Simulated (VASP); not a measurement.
# GaAs: relaxation of cell and atoms with LDA

The system is GaAs.

```
CELL_PARAMETERS angstrom
0.00000 2.82685 2.82685
2.82685 0.00000 2.82685
2.82685 2.82685 0.00000
ATOMIC_POSITIONS crystal
Ga 0.00000 0.00000 0.00000
As 0.75000 0.75000 0.75000
```

```json
{
 "Program": "VASP 6.6.1",
 "Task": "relaxation of cell and atoms",
 "Functional": "LDA",
 "Potentials or basis": "VASP PAW LDA potentials, release 64 (Ga_d, As)",
 "Cutoff": "500 eV",
 "k mesh": "12 × 12 × 12",
 "Occupations": "gaussian, width 0.01 eV",
 "Spin": "no spin polarisation",
 "Dipole correction": "no",
 "Further INCAR settings": "ALGO = Normal; EDIFF = 1e-07; IBRION = 2; EDIFFG = -0.005; NSW = 100; ISIF = 3"
}
```

```
Relaxed volume                        : 22.08 Å³/atom
Relaxed cell                          : a = 3.968 Å, b = 3.968 Å, c = 3.968 Å, α = 60.00°, β = 60.00°, γ = 60.00°
Space group after relaxing (to 0.1 Å) : F-43m (No. 216)
Energy gained by relaxing             : 2.6 meV/atom
Ionic steps                           : 3
Pressure after relaxing               : 0.0 GPa
Band gap on the k mesh                : 0.50 eV
```

Step by step:
```
step  energy change (eV)  largest force (eV/Å)  pressure (GPa)  volume (Å³)
   1              0.0000                0.0000           -1.60        45.18
   2             -0.0041                0.0000            0.76        43.72
   3             -0.0052                0.0000            0.01        44.17
```

Final structure:
```
Ga As
1.0
     0.00000    2.80559    2.80559
     2.80559    0.00000    2.80559
     2.80559    2.80559    0.00000
Ga As
1 1
Direct
  0.00000 0.00000 0.00000
  0.75000 0.75000 0.75000
```

Levels at points of the mesh, in eV from the valence-band top:
| k point | band 6 | band 7 | band 8 | band 9 | band 10 | band 11 | band 12 | band 13 |
| --- | --- | --- | --- | --- | --- | --- | --- | --- |
| (0.00, 0.00, 0.00) | -12.93 | 0.00 | 0.00 | 0.00 | 0.50 | 3.68 | 3.68 | 3.68 |
| (0.50, 0.00, 0.00) | -11.09 | -6.82 | -1.18 | -1.18 | 0.93 | 4.59 | 4.59 | 7.59 |
| (0.50, 0.50, 0.00) | -10.32 | -6.98 | -2.77 | -2.77 | 1.30 | 1.54 | 10.22 | 10.22 |

It took 78 s on 1 thread of Intel Xeon 8481C, with other jobs on the host, peak memory 0.19 GiB.

Caveat: semilocal functionals underestimate gaps, and a narrow one can read as zero. A k mesh can miss the band edges.
